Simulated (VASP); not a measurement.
# Rb2Si3 (R-3m) in VASP: single point with PBE

Aim: the single point of Rb2Si3 with PBE.

Program: VASP 6.6.1. These are calculated values, not measurements. Logs are shortened: lines on timing, memory, paths and dates and some standing lists are left out, and cuts for length are marked.

### 1 The cell of the first run

It takes space group R-3m (No. 166, trigonal). The conventional cell has a = 3.925 Å, b = 3.925 Å, c = 34.919 Å, α = 90.00°, β = 90.00°, γ = 120.00°. Rb (site symmetry 3m) has 9 Si at 3.56 to 4.07 Å and 6 Rb at 3.92 Å within 4.7 Å. Within 4.7 Å of Si (site symmetry -3m) lie 6 Rb at 3.56 Å and 6 Si at 3.92 Å. Within 3.1 Å of Si (site symmetry 3m) lie 3 Si at 2.35 Å.

### 2 Single point, PBE

INCAR reads:

```
ALGO = Normal ; EDIFF = 1E-6
ENCUT = 520 ; GGA = PE
ISIF = 2 ; ISMEAR = 0
LASPH = True ; LCHARG = False
LREAL = False ; LWAVE = False
NBANDS = 23 ; NELM = 60
PREC = Accurate ; SIGMA = 0.1
```

KPOINTS reads:

```
k-points
0
Gamma
  6 6 6
```

POSCAR reads:

```
Rb2Si3
1.0
    1.9623087839      1.1329395046     11.6396006754
   -1.9623087839      1.1329395046     11.6396006754
    0.0000000000     -2.2658790092     11.6396006754
Rb Si
2 3
Direct
    0.4119877934      0.4119877934      0.4119877934
    0.5880122066      0.5880122066      0.5880122066
    0.0000000000      0.0000000000      0.0000000000
    0.1753486566      0.1753486566      0.1753486566
    0.8246513434      0.8246513434      0.8246513434
```

Potentials or basis: VASP PAW PBE potentials, release 64 (Rb_sv, Si).

Command:

```bash
cat potpaw_PBE.64/Rb_sv/POTCAR potpaw_PBE.64/Si/POTCAR > POTCAR
mpirun -np 1 vasp_std > vasp.out
```

OUTCAR:

```text
EDIFF = 1E-6
   ENCUT = 520
   GGA = PE
   ISIF = 2
   ISMEAR = 0
   LASPH = True
   LREAL = False
   NELM = 60
   PREC = Accurate

 ion  position               nearest neighbor table
   1  0.412  0.412  0.412-   3 3.56   3 3.56   3 3.56   5 3.58   5 3.58   5 3.58   4 4.07   4 4.07
                             4 4.07
   2  0.588  0.588  0.588-   3 3.56   3 3.56   3 3.56   4 3.58   4 3.58   4 3.58   5 4.07   5 4.07
                             5 4.07
   3  0.000  0.000  0.000-   2 3.56   1 3.56   2 3.56   2 3.56   1 3.56   1 3.56
   4  0.175  0.175  0.175-   5 2.35   5 2.35   5 2.35   2 3.58   2 3.58   2 3.58   1 4.07   1 4.07
                             1 4.07
   5  0.825  0.825  0.825-   4 2.35   4 2.35   4 2.35   1 3.58   1 3.58   1 3.58   2 4.07   2 4.07
                             2 4.07

  LATTYP: Found a trigonal (rhomboedric) cell.
 ALAT       =    11.8580989862
 COS(alpha) =     0.9452310331

  Lattice vectors:

 A1 = (   1.9623087839,   1.1329395046,  11.6396006754)
 A2 = (  -1.9623087839,   1.1329395046,  11.6396006754)
 A3 = (   0.0000000000,  -2.2658790092,  11.6396006754)

Analysis of symmetry for initial positions (statically):
=====================================================================
 Subroutine PRICEL returns:
 Original cell was already a primitive cell.

 Routine SETGRP: Setting up the symmetry group for a
 trigonal (rhombohedral) supercell.

 Subroutine GETGRP returns: Found 12 space group operations
 (whereof 12 operations were pure point group operations)
 out of a pool of 12 trial point group operations.

The static configuration has the point symmetry D_3d.

Analysis of symmetry for dynamics (positions and initial velocities):
=====================================================================
 Subroutine PRICEL returns:
 Original cell was already a primitive cell.

 Routine SETGRP: Setting up the symmetry group for a
 trigonal (rhombohedral) supercell.

 Subroutine GETGRP returns: Found 12 space group operations
 (whereof 12 operations were pure point group operations)
 out of a pool of 12 trial point group operations.

The dynamic configuration has the point symmetry D_3d.

 Subroutine INISYM returns: Found 12 space group operations
 (whereof 12 operations are pure point group operations),
 and found     1 'primitive' translations

----------------------------------------------------------------------------------------

                                     Primitive cell

  volume of cell :     155.2614

  direct lattice vectors                    reciprocal lattice vectors
     1.962308784  1.132939505 11.639600675     0.254801897  0.147109944  0.028637867
    -1.962308784  1.132939505 11.639600675    -0.254801897  0.147109944  0.028637867
     0.000000000 -2.265879009 11.639600675     0.000000000 -0.294219887  0.028637867

  length of vectors
    11.858098986 11.858098986 11.858098986     0.295610334  0.295610334  0.295610334

  position of ions in fractional coordinates (direct lattice)
     0.411987793  0.411987793  0.411987793
     0.588012207  0.588012207  0.588012207
     0.000000000  0.000000000  0.000000000
     0.175348657  0.175348657  0.175348657
     0.824651343  0.824651343  0.824651343

  ion indices of the primitive-cell ions
   primitive index   ion index
                 1           1
                 2           2
                 3           3
                 4           4
                 5           5

----------------------------------------------------------------------------------------

 KPOINTS: k-points

Automatic generation of k-mesh.
 Grid dimensions read from file:
 generate k-points for:    6    6    6

 Generating k-lattice:

  Cartesian coordinates                     Fractional coordinates (reciprocal lattice)
     0.042466983  0.024518324  0.004772978     0.166666667 -0.000000000  0.000000000
    -0.042466983  0.024518324  0.004772978    -0.000000000  0.166666667  0.000000000
     0.000000000 -0.049036648  0.004772978     0.000000000  0.000000000  0.166666667

  Length of vectors
     0.049268389  0.049268389  0.049268389

  Shift w.r.t. Gamma in fractional coordinates (k-lattice)
     0.000000000  0.000000000  0.000000000

 Subroutine IBZKPT returns following result:
 ===========================================

 Found     32 irreducible k-points:

 Following reciprocal coordinates:
            Coordinates               Weight
  0.000000  0.000000  0.000000      1.000000
  0.166667 -0.000000  0.000000      6.000000
  0.333333 -0.000000  0.000000      6.000000
  0.500000 -0.000000  0.000000      3.000000
  0.166667  0.166667  0.000000      6.000000
  0.333333  0.166667  0.000000     12.000000
[... 16 lines left out ...]
  0.500000  0.500000  0.166667      6.000000
 -0.333333  0.500000  0.166667     12.000000
 [... further k-points ...]
   k-points           NKPTS =     32   k-points in BZ     NKDIM =     32   number of bands    NBANDS=     23
   number of dos      NEDOS =    301   number of ions     NIONS =      5
   total plane-waves  NPLWV = 729000
   dimension x,y,z NGX =    90 NGY =   90 NGZ =   90
   dimension x,y,z NGXF=   180 NGYF=  180 NGZF=  180
   ions per type =               2   3
   NGX,Y,Z   is equivalent  to a cutoff of  12.62, 12.62, 12.62 a.u.
   NGXF,Y,Z  is equivalent  to a cutoff of  25.24, 25.24, 25.24 a.u.
 SYSTEM =  unknown system
   PREC   = accura    normal or accurate (medium, high low for compatibility)
   ISTART =      0    job   : 0-new  1-cont  2-samecut
   ICHARG =      2    charge: 1-file 2-atom 10-const
   ISPIN  =      1    spin polarized calculation?
   LNONCOLLINEAR =      F non collinear calculations
   LSORBIT =      F    spin-orbit coupling
   LASPH  =      T    aspherical Exc in radial PAW
   ENCUT  =  520.0 eV  38.22 Ry    6.18 a.u.  22.05 22.05 22.05*2*pi/ulx,y,z
   NELM   =     60;   NELMIN=  2; NELMDL= -5     # of ELM steps
   EDIFF  = 0.1E-05   stopping-criterion for ELM
   LREAL  =      F    real-space projection
   EDIFFG = 0.1E-04   stopping-criterion for IOM
   NSW    =      0    number of steps for IOM
   IBRION =     -1    ionic relax: 0-MD 1-quasi-New 2-CG
   NFREE  =      0    steps in history (QN), initial steepest desc. (CG)
   ISIF   =      2    stress and relaxation
   ISYM   =      2    0-nonsym 1-usesym 2-fastsym
   POTIM  = 0.5000    time-step for ionic-motion
   TEBEG  =    0.0;   TEEND  =   0.0 temperature during run
   PSTRESS=    0.0 pullay stress
   NELECT =      30.0000    total number of electrons
   NUPDOWN=      -1.0000    fix difference up-down
   EMIN   =  10.00;   EMAX   =-10.00  energy-range for DOS
   EFERMI =   0.00;   METHOD = LEGACY
   ISMEAR =     0;   SIGMA  =   0.10  broadening in eV -4-tet -1-fermi 0-gaus
   EFERMI_NEDOS =   21; number of points for ismear=-14 and -15
   IALGO  =     38    algorithm
   IMIX   =      4    mixing-type and parameters
     AMIX     =   0.40;   BMIX     =  1.00
     AMIX_MAG =   1.60;   BMIX_MAG =  1.00
  volume/ion in A,a.u.               =      31.05       209.55
  Fermi-wavevector in a.u.,A,eV,Ry     =   0.946442  1.788517 12.187458  0.895753
  Thomas-Fermi vector in A             =   2.074440
   LORBIT       =      0    0 simple, 1 ext, 2 COOP (PROOUT), +10 PAW based schemes
   GGA     = PE    functional components
   LHFCALC =     F    Hartree Fock is set to
   AEXX    =    0.0000 exact exchange contribution
   IVDW    =     0    specifies the selected vdW correction
   LEPSILON=     F    determine dielectric tensor
   LRPA    =     F    only Hartree local field effects (RPA)
 non-spin polarized calculation
 Gauss-broadening in eV      SIGMA  =   0.10
  energy-cutoff  :      520.00
  volume of cell :      155.26
 maximum number of plane-waves:      4225
 NGX is ok and might be reduce to    90

 number of electron      30.0000000 magnetization

 Free energy of the ion-electron system (eV)
  ---------------------------------------------------
  ext. energy  EPLUGINS =         0.00000000
  ---------------------------------------------------
  free energy    TOTEN  =       -16.08350251 eV

  energy without entropy =      -16.05734484  energy(sigma->0) =      -16.07042368

 E-fermi :   2.8140     XC(G=0):  -8.2320

 val. band max:        2.8048492888   @ k =  -0.3333   0.5000   0.1667
 cond. band min:       2.8218136854   @ k =  -0.3333   0.1667   0.1667
 fundamental gap:      0.0169643966
 Fermi energy:         2.8140488926

 k-point     1 :       0.0000    0.0000    0.0000
  band No.  band energies     occupation
      1     -24.8985      2.00000
      2     -24.8980      2.00000
      3      -9.2992      2.00000
      4      -9.0329      2.00000
      5      -8.7376      2.00000
      6      -8.7376      2.00000
[... 15 lines left out ...]
     22       6.2920      0.00000
     23       8.2406      0.00000

 k-point     2 :       0.1667   -0.0000    0.0000
  band No.  band energies     occupation
      1     -24.8812      2.00000
      2     -24.8808      2.00000
      3      -9.1900      2.00000
      4      -8.9933      2.00000
      5      -8.9463      2.00000
      6      -8.9349      2.00000
[... 15 lines left out ...]
     22       6.4669      0.00000
     23       7.3950      0.00000

 k-point     3 :       0.3333   -0.0000    0.0000
  band No.  band energies     occupation
      1     -24.8463      2.00000
      2     -24.8461      2.00000
      3      -9.3246      2.00000
      4      -9.3004      2.00000
      5      -8.9795      2.00000
      6      -8.9067      2.00000
[... 15 lines left out ...]
     22       7.0904      0.00000
     23       7.5698      0.00000

 k-point     4 :       0.5000   -0.0000    0.0000
  band No.  band energies     occupation
      1     -24.8287      2.00000
      2     -24.8286      2.00000
      3      -9.4917      2.00000
      4      -9.4696      2.00000
      5      -8.8994      2.00000
      6      -8.8989      2.00000
[... 15 lines left out ...]
     22       7.2462      0.00000
     23       7.5852      0.00000

 k-point     5 :       0.1667    0.1667    0.0000
  band No.  band energies     occupation
      1     -24.8812      2.00000
      2     -24.8808      2.00000
      3      -9.1881      2.00000
      4      -8.9959      2.00000
      5      -8.9461      2.00000
      6      -8.9349      2.00000
[... 15 lines left out ...]
     22       6.4674      0.00000
     23       7.3110      0.00000

 k-point     6 :       0.3333    0.1667    0.0000
  band No.  band energies     occupation
      1     -24.8551      2.00000
      2     -24.8548      2.00000
      3      -9.2027      2.00000
      4      -9.1787      2.00000
      5      -9.0220      2.00000
      6      -8.9322      2.00000
[... 15 lines left out ...]
     22       6.8588      0.00000
     23       7.1325      0.00000

 k-point     7 :       0.5000    0.1667    0.0000
  band No.  band energies     occupation
      1     -24.8287      2.00000
      2     -24.8286      2.00000
      3      -9.3988      2.00000
      4      -9.3799      2.00000
      5      -9.0058      2.00000
      6      -9.0040      2.00000
[... 353 lines left out ...]
     22       6.8800      0.00000
     23       7.1329      0.00000

 k-point    21 :      -0.3333    0.3333    0.1667
  band No.  band energies     occupation
      1     -24.8287      2.00000
      2     -24.8286      2.00000
      3      -9.3964      2.00000
      4      -9.3825      2.00000
      5      -9.0069      2.00000
      6      -9.0030      2.00000
[... 15 lines left out ...]
     22       6.6592      0.00000
     23       7.1594      0.00000

 k-point    22 :      -0.1667    0.3333    0.1667
  band No.  band energies     occupation
      1     -24.8287      2.00000
      2     -24.8286      2.00000
      3      -9.3970      2.00000
      4      -9.3816      2.00000
      5      -9.0066      2.00000
      6      -9.0032      2.00000
[... 15 lines left out ...]
     22       6.7862      0.00000
     23       7.3355      0.00000

 k-point    23 :       0.5000    0.5000    0.1667
  band No.  band energies     occupation
      1     -24.8463      2.00000
      2     -24.8462      2.00000
      3      -9.3187      2.00000
      4      -9.3076      2.00000
      5      -8.9612      2.00000
      6      -8.9242      2.00000
[... 15 lines left out ...]
     22       7.0853      0.00000
     23       7.5419      0.00000

 k-point    24 :      -0.3333    0.5000    0.1667
  band No.  band energies     occupation
      1     -24.8287      2.00000
      2     -24.8287      2.00000
      3      -9.3930      2.00000
      4      -9.3859      2.00000
      5      -9.0075      2.00000
      6      -9.0024      2.00000
[... 15 lines left out ...]
     22       6.7963      0.00000
     23       7.1411      0.00000

 [... further k-points ...]

------------------------ aborting loop because EDIFF is reached ----------------------------------------

  FORCE on cell =-STRESS in cart. coord.  units (eV):
  Direction    XX          YY          ZZ          XY          YZ          ZX
  --------------------------------------------------------------------------------------
  -------------------------------------------------------------------------------------
  Total        0.0195527      0.0195527      0.2535966      0.0000000     -0.0000000     -0.0000000
  in kB        0.2017691      0.2017691      2.6169210      0.0000000     -0.0000000     -0.0000000
  external PRESSURE =       1.0068197 kB  Pullay stress =       0.0000000 kB

 VOLUME and BASIS-vectors are now :
 -----------------------------------------------------------------------------
  energy-cutoff  :      520.00
  volume of cell :      155.26
      direct lattice vectors                 reciprocal lattice vectors
     1.962308784  1.132939505 11.639600675     0.254801897  0.147109944  0.028637867
    -1.962308784  1.132939505 11.639600675    -0.254801897  0.147109944  0.028637867
     0.000000000 -2.265879009 11.639600675     0.000000000 -0.294219887  0.028637867

 POSITION                                       TOTAL-FORCE (eV/Angst)
 -----------------------------------------------------------------------------------
      0.00000      0.00000     14.38612         0.000000      0.000000      0.000965
      0.00000      0.00000     20.53268         0.000000      0.000000     -0.000965
      0.00000      0.00000      0.00000         0.000000      0.000000      0.000000
      0.00000      0.00000      6.12297         0.000000      0.000000     -0.009060
      0.00000      0.00000     28.79584         0.000000      0.000000      0.009060
 -----------------------------------------------------------------------------------
    total drift:                                0.000000     -0.000000     -0.000000

  FREE ENERGIE OF THE ION-ELECTRON SYSTEM (eV)
  ---------------------------------------------------
  free  energy   TOTEN  =       -16.0835025141 eV

  energy  without entropy=      -16.0573448439  energy(sigma->0) =      -16.07042368
```

Run time: 31 min. Hardware: 1 thread of Intel Xeon 8259CL, shared host; peak memory 1.2 GiB.

Results:

```
Free energy            : -16.0835 eV
Pressure               : 0.1 GPa
Largest force          : 0.009 eV/Å
Band gap on the k mesh : zero (bands 15 and 16 overlap by 1.99 eV)
```

Forces in eV/Å, atoms in the order of the input:
```
Rb   0.000  0.000  0.001
Rb   0.000  0.000 -0.001
Si   0.000  0.000  0.000
Si   0.000  0.000 -0.009
Si   0.000  0.000  0.009
```
